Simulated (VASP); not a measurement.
Here is a VASP 6.6.1 calculation.

The input INCAR:

```
SYSTEM = TiC
PREC     = Accurate       ! precision mode
ENCUT    = 600            ! plane-wave cutoff, eV
EDIFF    = 1E-6           ! SCF threshold, eV
ISMEAR   = 0              ! smearing method
SIGMA    = 0.1            ! smearing width, eV
LREAL    = .False.        ! projectors in reciprocal space
LASPH    = .True.         ! aspherical terms in the spheres
NELM     = 120            ! most SCF steps
ALGO     = Normal         ! electronic algorithm
ISIF     = 2              ! what is computed and relaxed
LWAVE    = .False.        ! write WAVECAR
LCHARG   = .False.        ! write CHGCAR
GGA      = PS             ! functional
NBANDS   = 15             ! bands
GGA_COMPAT= .False.
```

Contents of KPOINTS:

```
Automatic mesh
0
Gamma
  12 12 12
  0 0 0
```

POSCAR

```
TiC
1.0
    0.0000000000      2.1593000000      2.1593000000
    2.1593000000      0.0000000000      2.1593000000
    2.1593000000      2.1593000000      0.0000000000
Ti C
1 1
Direct
    0.0000000000      0.0000000000      0.0000000000
    0.5000000000      0.5000000000      0.5000000000
```

Potentials or basis: VASP PAW PBE potentials, release 64 (Ti_sv, C).

The run is started by

```bash
$ cat potpaw_PBE.64/Ti_sv/POTCAR potpaw_PBE.64/C/POTCAR > POTCAR
$ mpirun -np 1 vasp_std > vasp.out
```

Estimate the band gap on the k mesh.

zero (bands 8 and 9 overlap by 1.07 eV).

Estimate the pressure.

-4.4 GPa.

Caveat: the cell stands under tension; the PAW data sets were made with another functional, which shifts forces and pressure a little.

Timing: the PBEsol single point behind this (2 atoms in its input) needed 19 s (wall time) on one MPI rank of Intel Xeon 8481C. The host was shared with other jobs.
